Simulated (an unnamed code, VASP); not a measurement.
**Te2Mo in VASP and in the unnamed code**

```
Te Mo
1.0
     6.36161    0.00000    0.00000
     0.00000    3.48040    0.00000
    -0.08574    0.00000   36.17589
Te Mo
4 2
Direct
  0.42925 0.75000 0.54070
  0.57075 0.25000 0.45930
  0.92085 0.25000 0.55653
  0.07915 0.75000 0.44347
  0.18135 0.25000 0.49747
  0.81865 0.75000 0.50253
```

Alike in both runs: functional RPBE; k mesh 4 × 8 × 1; occupations fermi-dirac, width 0.05 eV; no spin polarisation.

|  | VASP | unnamed code |
| --- | --- | --- |
| version | VASP 6.6.1 | unnamed code |
| potentials or method | VASP PAW PBE potentials, release 64 (Te, Mo_sv) | unnamed-code PAW |
| plane-wave cutoff (eV) | 520 | 420 |
| valence electrons in the cell | 52 | 92 |
| task | single point | band structure |

|  | VASP | unnamed code | unnamed code less VASP |
| --- | --- | --- | --- |
| gap on the k mesh at the Fermi level (eV) | none | none | - |
| rms of the force components (eV/Å) | 0.172 | 0.170 | -0.0013 |

VASP's potentials were made for PBE, not for RPBE. Atom by atom the forces differ by 0.004 eV/Å (rms over components). A gap of «none» marks a metal or a gap that the smearing closes. The functional is the same, so the differences come from potentials, cutoffs and numerics. VASP's potentials hold 52 valence electrons a cell and the unnamed code's 92, so a difference there can come from the potentials and not from the codes.

Spin-orbit coupling is off throughout.

How long it took:

- unnamed code: 85 s of wall time on 2 threads of an AMD EPYC 7B13 (Zen 3), started by `dft run input.yaml --threads 2 --pin off --max-ram 5120MiB --backend cpu --events-out ev --progress --plain --runs-dir out`.

Each run was timed once on a host shared with other jobs, which can slow it. A time includes anything else that the run computed. The unnamed code was a development build. These times show the scale of the cost.
